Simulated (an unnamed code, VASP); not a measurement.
**Two plane-wave programs on SnO2**

```
Sn O
1.0
    -1.63427    2.80060   -0.01831
     0.04961   -0.00731    5.42475
     4.89073    2.79362    0.04003
Sn O
2 4
Direct
  0.01310 0.97588 0.98591
  0.49016 0.05098 0.48385
  0.46865 0.18157 0.17131
  0.04691 0.15568 0.62933
  0.01329 0.85447 0.38546
  0.46790 0.78141 0.84413
```

Change from the starting cell: cell x2, atoms moved at random (sigma 0.15 Å) and cell strained at random (1.5 %), then relaxed without symmetry.

Alike in both runs: task relaxation of cell and atoms; functional PBE; k mesh 4 × 4 × 4; occupations gaussian, width 0.1 eV; no spin polarisation.

```csv
,VASP,unnamed code
version,VASP 6.6.1,unnamed code
potentials or method,"VASP PAW PBE potentials, release 64 (Sn_d, O)","scalar-relativistic, plane waves, PAW"
plane-wave cutoff (eV),600,420
valence electrons in the cell,52,52
```

|  | VASP | unnamed code | unnamed code less VASP |
| --- | --- | --- | --- |
| gap on the k mesh at the Fermi level, each at its own relaxed structure (eV) | 2.20 | 2.29 | +0.094 |
| relaxed volume (Å³/atom) | 16.28 | 16.47 | +0.190 |
| relaxed length of the cell vector where the two differ most in proportion (Å) | 5.411 | 5.474 | +0.0628 |

The k mesh is coarse, so the values compare programs but aren't converged.

Run times:

- unnamed code: 78 s of wall time on 1 thread of an Arm Neoverse V1, started by `dft run input.yaml --threads 1 --pin off --max-ram 2560MiB --backend cpu --events-out ev --progress --plain --runs-dir out`.

Each run was timed once on a shared host, so it is rough. The unnamed code's time covers its whole relaxation, of 6 steps. The unnamed code was a development build. These times show the scale of the cost.
